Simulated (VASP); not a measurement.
# MoSe2 in VASP: further runs

Aim: see how the results for MoSe2 move with the level of theory and the settings. Levels: LDA, r2SCAN+rVV10. Tasks: single point.

Everything below comes from runs of VASP 6.6.1. Logs are shortened: lines on timing, memory, paths and dates and some standing lists are left out, and cuts for length are marked.

### 1 The cell of the first run

The cell holds a slab with vacuum, 6 atoms: a = 3.306 Å, b = 3.306 Å, c = 44.295 Å, α = 90.00°, β = 90.00°, γ = 120.00°.

### 2 Single point, LDA

INCAR

```
SYSTEM = MoSe2
  PREC = Accurate
  ENCUT = 400
  EDIFF = 1E-6
  ISMEAR = 0
  SIGMA = 0.01
  LREAL = .False.
  LASPH = .True.
  NELM = 120
  ALGO = Normal
  ISIF = 2
  LWAVE = .False.
  LCHARG = .True.
  LDIPOL = .True.
  IDIPOL = 3
  DIPOL = 0.5 0.5 0.316
  LELF = .True.
  LVHAR = .True.
  LVACPOTAV = .True.
  NBANDS = 35
  GGA_COMPAT = .False.
  NELMDL = -8
```

KPOINTS

```
Automatic mesh
0
Gamma
  12 12 1
  0 0 0
```

POSCAR

```
MoSe2
1.0
    3.3061091499      0.0000000000      0.0000000000
   -1.6530545750      2.8631745115      0.0000000000
    0.0000000000      0.0000000000     44.2954452752
Mo Se
2 4
Direct
    0.3333333333      0.6666666667      0.2412422928
    0.3333333333      0.6666666667      0.3908768749
    0.6666666667      0.3333333333      0.2786308371
    0.6666666667      0.3333333333      0.2038477210
    0.0000000000      0.0000000000      0.4282714467
    0.0000000000      0.0000000000      0.3534883306
```

Potentials or basis: VASP PAW LDA potentials, release 64 (Mo_sv, Se).

Run with:

```bash
$ cat potpaw_LDA.64/Mo_sv/POTCAR potpaw_LDA.64/Se/POTCAR > POTCAR
$ mpirun -np 1 vasp_std > vasp.out
```

OUTCAR:

```text
SYSTEM = MoSe2
   PREC = Accurate
   ENCUT = 400
   EDIFF = 1E-6
   ISMEAR = 0
   LREAL = .False.
   LASPH = .True.
   NELM = 120
   ISIF = 2
   NELMDL = -8

 ion  position               nearest neighbor table
   1  0.333  0.667  0.241-   3 2.53   3 2.53   3 2.53   4 2.53   4 2.53   4 2.53
   2  0.333  0.667  0.391-   6 2.53   6 2.53   6 2.53   5 2.53   5 2.53   5 2.53
   3  0.667  0.333  0.279-   1 2.53   1 2.53   1 2.53
   4  0.667  0.333  0.204-   1 2.53   1 2.53   1 2.53
   5  0.000  0.000  0.428-   2 2.53   2 2.53   2 2.53
   6  0.000  0.000  0.353-   2 2.53   2 2.53   2 2.53

  LATTYP: Found a hexagonal cell.
 ALAT       =     3.3061091499
 C/A-ratio  =    13.3980589469

  Lattice vectors:

 A1 = (   3.3061091499,   0.0000000000,   0.0000000000)
 A2 = (  -1.6530545750,   2.8631745115,   0.0000000000)
 A3 = (   0.0000000000,   0.0000000000,  44.2954452752)

Analysis of symmetry for initial positions (statically):
=====================================================================
 Subroutine PRICEL returns:
 Original cell was already a primitive cell.

 Routine SETGRP: Setting up the symmetry group for a
 hexagonal supercell.

 Subroutine GETGRP returns: Found 12 space group operations
 (whereof  6 operations were pure point group operations)
 out of a pool of 24 trial point group operations.

The static configuration has the point symmetry C_3v.
 The point group associated with its full space group is D_3d.

Analysis of symmetry for dynamics (positions and initial velocities):
=====================================================================
 Subroutine PRICEL returns:
 Original cell was already a primitive cell.

 Routine SETGRP: Setting up the symmetry group for a
 hexagonal supercell.

 Subroutine GETGRP returns: Found 12 space group operations
 (whereof  6 operations were pure point group operations)
 out of a pool of 24 trial point group operations.

The dynamic configuration has the point symmetry C_3v.
 The point group associated with its full space group is D_3d.

 Subroutine INISYM returns: Found 12 space group operations
 (whereof  6 operations are pure point group operations),
 and found     1 'primitive' translations

----------------------------------------------------------------------------------------

                                     Primitive cell

  volume of cell :     419.2992

  direct lattice vectors                    reciprocal lattice vectors
     3.306109150  0.000000000  0.000000000     0.302470353  0.174631339  0.000000000
    -1.653054575  2.863174512  0.000000000     0.000000000  0.349262679  0.000000000
     0.000000000  0.000000000 44.295445275     0.000000000  0.000000000  0.022575685

  length of vectors
     3.306109150  3.306109150 44.295445275     0.349262679  0.349262679  0.022575685

  position of ions in fractional coordinates (direct lattice)
     0.333333333  0.666666667  0.241242293
     0.333333333  0.666666667  0.390876875
     0.666666667  0.333333333  0.278630837
     0.666666667  0.333333333  0.203847721
     0.000000000  0.000000000  0.428271447
     0.000000000  0.000000000  0.353488331

  ion indices of the primitive-cell ions
   primitive index   ion index
                 1           1
                 2           2
                 3           3
                 4           4
                 5           5
                 6           6

----------------------------------------------------------------------------------------

 KPOINTS: Automatic mesh

Automatic generation of k-mesh.
 Grid dimensions read from file:
 generate k-points for:   12   12    1

 Generating k-lattice:

  Cartesian coordinates                     Fractional coordinates (reciprocal lattice)
     0.025205863  0.014552612  0.000000000     0.083333333  0.000000000  0.000000000
     0.000000000  0.029105223  0.000000000     0.000000000  0.083333333  0.000000000
     0.000000000  0.000000000  0.022575685     0.000000000  0.000000000  1.000000000

  Length of vectors
     0.029105223  0.029105223  0.022575685

  Shift w.r.t. Gamma in fractional coordinates (k-lattice)
     0.000000000  0.000000000  0.000000000

 Subroutine IBZKPT returns following result:
 ===========================================

 Found     19 irreducible k-points:

 Following reciprocal coordinates:
            Coordinates               Weight
  0.000000  0.000000  0.000000      1.000000
  0.083333  0.000000  0.000000      6.000000
  0.166667 -0.000000  0.000000      6.000000
  0.250000  0.000000  0.000000      6.000000
  0.333333  0.000000  0.000000      6.000000
  0.416667  0.000000  0.000000      6.000000
[... 11 lines left out ...]
  0.333333  0.250000  0.000000     12.000000
  0.333333  0.333333  0.000000      2.000000
   k-points           NKPTS =     19   k-points in BZ     NKDIM =     19   number of bands    NBANDS=     35
   number of dos      NEDOS =    301   number of ions     NIONS =      6
   total plane-waves  NPLWV = 169344
   dimension x,y,z NGX =    24 NGY =   24 NGZ =  294
   dimension x,y,z NGXF=    48 NGYF=   48 NGZF=  588
   ions per type =               2   4
   NGX,Y,Z   is equivalent  to a cutoff of  12.07, 12.07, 11.03 a.u.
   NGXF,Y,Z  is equivalent  to a cutoff of  24.14, 24.14, 22.07 a.u.
 SYSTEM =  MoSe2
   PREC   = accura    normal or accurate (medium, high low for compatibility)
   ISTART =      0    job   : 0-new  1-cont  2-samecut
   ICHARG =      2    charge: 1-file 2-atom 10-const
   ISPIN  =      1    spin polarized calculation?
   LNONCOLLINEAR =      F non collinear calculations
   LSORBIT =      F    spin-orbit coupling
   LASPH  =      T    aspherical Exc in radial PAW
   ENCUT  =  400.0 eV  29.40 Ry    5.42 a.u.   5.39  5.39 72.23*2*pi/ulx,y,z
   NELM   =    120;   NELMIN=  2; NELMDL= -8     # of ELM steps
   EDIFF  = 0.1E-05   stopping-criterion for ELM
   LREAL  =      F    real-space projection
   EDIFFG = 0.1E-04   stopping-criterion for IOM
   NSW    =      0    number of steps for IOM
   IBRION =     -1    ionic relax: 0-MD 1-quasi-New 2-CG
   NFREE  =      0    steps in history (QN), initial steepest desc. (CG)
   ISIF   =      2    stress and relaxation
   ISYM   =      2    0-nonsym 1-usesym 2-fastsym
   POTIM  = 0.5000    time-step for ionic-motion
   TEBEG  =    0.0;   TEEND  =   0.0 temperature during run
   PSTRESS=    0.0 pullay stress
   NELECT =      52.0000    total number of electrons
   NUPDOWN=      -1.0000    fix difference up-down
   EMIN   =  10.00;   EMAX   =-10.00  energy-range for DOS
   EFERMI =   0.00;   METHOD = LEGACY
   ISMEAR =     0;   SIGMA  =   0.01  broadening in eV -4-tet -1-fermi 0-gaus
   EFERMI_NEDOS =   21; number of points for ismear=-14 and -15
   IALGO  =     38    algorithm
   IMIX   =      4    mixing-type and parameters
     AMIX     =   0.40;   BMIX     =  1.00
     AMIX_MAG =   1.60;   BMIX_MAG =  1.00
  volume/ion in A,a.u.               =      69.88       471.60
  Fermi-wavevector in a.u.,A,eV,Ry     =   0.816397  1.542766  9.068332  0.666504
  Thomas-Fermi vector in A             =   1.926658
   LORBIT       =      0    0 simple, 1 ext, 2 COOP (PROOUT), +10 PAW based schemes
   GGA     = CA    functional components
   LHFCALC =     F    Hartree Fock is set to
   AEXX    =    0.0000 exact exchange contribution
   IVDW    =     0    specifies the selected vdW correction
   LEPSILON=     F    determine dielectric tensor
   LRPA    =     F    only Hartree local field effects (RPA)
 non-spin polarized calculation
 Gauss-broadening in eV      SIGMA  =   0.01
  energy-cutoff  :      400.00
  volume of cell :      419.30
 maximum number of plane-waves:      7741
 NGX is ok and might be reduce to    24
   NGX = 11   NGY = 11   NGZ =145

 number of electron      52.0000011 magnetization

 dipolmoment           0.000000      0.000000     -0.000008 electrons x Angstroem

 Free energy of the ion-electron system (eV)
  ---------------------------------------------------
  ext. energy  EPLUGINS =         0.00000000
  ---------------------------------------------------
  free energy    TOTEN  =       -45.05584510 eV

  energy without entropy =      -45.05584510  energy(sigma->0) =      -45.05584510

 E-fermi :  -1.9613     XC(G=0):  -3.4540

 val. band max:       -2.0481116421   @ k =   0.0000   0.0000   0.0000
 cond. band min:      -0.8063249862   @ k =   0.3333   0.3333   0.0000
 fundamental gap:      1.2417866559
 Fermi energy:        -1.9612664857

 k-point     1 :       0.0000    0.0000    0.0000
  band No.  band energies     occupation
      1     -62.7051      2.00000
      2     -62.7051      2.00000
      3     -37.0610      2.00000
      4     -37.0607      2.00000
      5     -36.8752      2.00000
      6     -36.8752      2.00000
[... 27 lines left out ...]
     34       0.9133      0.00000
     35       2.6878      0.00000

 k-point     2 :       0.0833    0.0000    0.0000
  band No.  band energies     occupation
      1     -62.7035      2.00000
      2     -62.7035      2.00000
      3     -37.0572      2.00000
      4     -37.0571      2.00000
      5     -36.8927      2.00000
      6     -36.8927      2.00000
[... 27 lines left out ...]
     34       0.8223      0.00000
     35       2.9433      0.00000

 k-point     3 :       0.1667   -0.0000    0.0000
  band No.  band energies     occupation
      1     -62.6992      2.00000
      2     -62.6992      2.00000
      3     -37.0472      2.00000
      4     -37.0470      2.00000
      5     -36.9406      2.00000
      6     -36.9405      2.00000
[... 27 lines left out ...]
     34       1.1506      0.00000
     35       3.3657      0.00000
[... 533 lines left out ...]
 k-point    18 :       0.3333    0.2500    0.0000
  band No.  band energies     occupation
      1     -62.6794      2.00000
      2     -62.6793      2.00000
      3     -37.0889      2.00000
      4     -37.0888      2.00000
      5     -37.0090      2.00000
      6     -37.0089      2.00000
[... 27 lines left out ...]
     34       2.0643      0.00000
     35       3.7398      0.00000

 k-point    19 :       0.3333    0.3333    0.0000
  band No.  band energies     occupation
      1     -62.6786      2.00000
      2     -62.6785      2.00000
      3     -37.0703      2.00000
      4     -37.0703      2.00000
      5     -37.0383      2.00000
      6     -37.0382      2.00000
[... 27 lines left out ...]
     34       2.1496      0.00000
     35       3.8715      0.00000

------------------------ aborting loop because EDIFF is reached ----------------------------------------

  FORCE on cell =-STRESS in cart. coord.  units (eV):
  Direction    XX          YY          ZZ          XY          YZ          ZX
  --------------------------------------------------------------------------------------
  -------------------------------------------------------------------------------------
  Total       -3.6493946     -3.6493946     -2.3453625      0.0000000      0.0000000     -0.0000000
  in kB      -13.9446408    -13.9446408     -8.9618253      0.0000000      0.0000000     -0.0000000
  external PRESSURE =     -12.2837023 kB  Pullay stress =       0.0000000 kB

 VOLUME and BASIS-vectors are now :
 -----------------------------------------------------------------------------
  energy-cutoff  :      400.00
  volume of cell :      419.30
      direct lattice vectors                 reciprocal lattice vectors
     3.306109150  0.000000000  0.000000000     0.302470353  0.174631339  0.000000000
    -1.653054575  2.863174512  0.000000000     0.000000000  0.349262679  0.000000000
     0.000000000  0.000000000 44.295445275     0.000000000  0.000000000  0.022575685

 POSITION                                       TOTAL-FORCE (eV/Angst)
 -----------------------------------------------------------------------------------
     -0.00000      1.90878     10.68593        -0.000000     -0.000000     -0.008597
     -0.00000      1.90878     17.31407         0.000000      0.000000      0.008597
      1.65305      0.95439     12.34208         0.000000     -0.000000     -0.243457
      1.65305      0.95439      9.02953         0.000000     -0.000000      0.303883
      0.00000      0.00000     18.97047        -0.000000     -0.000000     -0.303883
      0.00000      0.00000     15.65792         0.000000      0.000000      0.243457
 -----------------------------------------------------------------------------------
    total drift:                                0.000000     -0.000000     -0.000239

  FREE ENERGIE OF THE ION-ELECTRON SYSTEM (eV)
  ---------------------------------------------------
  free  energy   TOTEN  =       -45.0558450990 eV

  energy  without entropy=      -45.0558450990  energy(sigma->0) =      -45.05584510

 vacuum level on the upper side and lower side of the slab         3.365         3.365
```

Run time: 12 min. Hardware: 1 thread of Oxide Virtual Turin-like, shared host; peak memory 0.36 GiB.

What came out:

| Property | Result |
| --- | --- |
| Free energy | -45.0558 eV |
| Largest force | 0.304 eV/Å |
| Band gap on the k mesh | 1.24 eV (least direct gap 1.46 eV) |

Forces in eV/Å, atoms in the order of the input:
```
Mo   0.000  0.000 -0.009
Mo   0.000  0.000  0.009
Se   0.000  0.000 -0.243
Se   0.000  0.000  0.304
Se   0.000  0.000 -0.304
Se   0.000  0.000  0.243
```

### 3 Single point, r2SCAN+rVV10

POSCAR is that of step 2.

INCAR.step1

```
SYSTEM = MoSe2
PREC     = Accurate       ! precision mode
ENCUT    = 440            ! plane-wave cutoff, eV
ISMEAR   = -1             ! smearing method
SIGMA    = 0.02           ! smearing width, eV
LREAL    = .FALSE.        ! projectors in reciprocal space
LASPH    = .TRUE.         ! aspherical terms in the spheres
NELM     = 120            ! most SCF steps
LDIPOL   = .TRUE.       
IDIPOL   = 3            
DIPOL    = 0.5 0.5 0.316
NBANDS   = 35             ! bands
GGA      = PE             ! functional
ALGO     = Normal         ! electronic algorithm
EDIFF    = 1E-5           ! SCF threshold, eV
LWAVE    = .TRUE.         ! write WAVECAR
LCHARG   = .FALSE.        ! write CHGCAR
GGA_COMPAT= .FALSE.      
NELMDL   = -8
```

INCAR.step2

```
SYSTEM = MoSe2
PREC     = Accurate       ! precision mode
ENCUT    = 440            ! plane-wave cutoff, eV
EDIFF    = 1E-6           ! SCF threshold, eV
ISMEAR   = -1             ! smearing method
SIGMA    = 0.02           ! smearing width, eV
LREAL    = .FALSE.        ! projectors in reciprocal space
LASPH    = .TRUE.         ! aspherical terms in the spheres
NELM     = 120            ! most SCF steps
ALGO     = Normal         ! electronic algorithm
ISIF     = 2              ! what is computed and relaxed
LWAVE    = .FALSE.        ! write WAVECAR
LCHARG   = .TRUE.         ! write CHGCAR
LDIPOL   = .TRUE.       
IDIPOL   = 3            
DIPOL    = 0.5 0.5 0.316
METAGGA  = R2SCAN         ! meta-GGA
LMIXTAU  = .TRUE.       
LUSE_VDW = .TRUE.       
IVDW_NL  = 2            
BPARAM   = 11.95        
CPARAM   = 0.0093       
LELF     = .TRUE.         ! ELF
LVHAR    = .TRUE.       
LVACPOTAV= .TRUE.       
NBANDS   = 35             ! bands
ISTART   = 1            
GGA_COMPAT= .FALSE.
```

KPOINTS

```
Automatic mesh
0
G
  12 12 1
  0 0 0
```

Potentials or basis: VASP PAW PBE potentials, release 64 (Mo_sv, Se).

Run with:

```bash
$ cat potpaw_PBE.64/Mo_sv/POTCAR potpaw_PBE.64/Se/POTCAR > POTCAR
$ cp INCAR.step1 INCAR
$ mpirun -np 1 vasp_std > vasp.out
$ cp INCAR.step2 INCAR
$ mpirun -np 1 vasp_std > vasp.out
```

It took 50 min on 1 thread of Oxide Virtual Turin-like, shared host; peak memory 1.2 GiB.

It converged, with:

- Free energy: -112.6139 eV
- Largest force: 0.064 eV/Å
- Band gap on the k mesh: 1.35 eV (least direct gap 1.55 eV)

Forces in eV/Å, atoms in the order of the input:
```
Mo   0.000  0.000 -0.001
Mo   0.000  0.000  0.001
Se   0.000  0.000  0.058
Se   0.000  0.000 -0.064
Se   0.000  0.000  0.064
Se   0.000  0.000 -0.058
```

Levels at points of the mesh, in eV from the valence-band top:
```
           k point  band 22  band 23  band 24  band 25  band 26  band 27  band 28  band 29  band 30  band 31
(0.00, 0.00, 0.00)    -1.49    -1.48    -1.48    -0.59     0.00     2.78     2.78     2.85     2.85     3.05
(0.50, 0.00, 0.00)    -1.97    -1.05    -1.00    -0.96    -0.84     1.81     1.83     2.25     2.26     3.41
```

Caveat: the PAW data sets were made with another functional, which shifts forces and pressure a little.
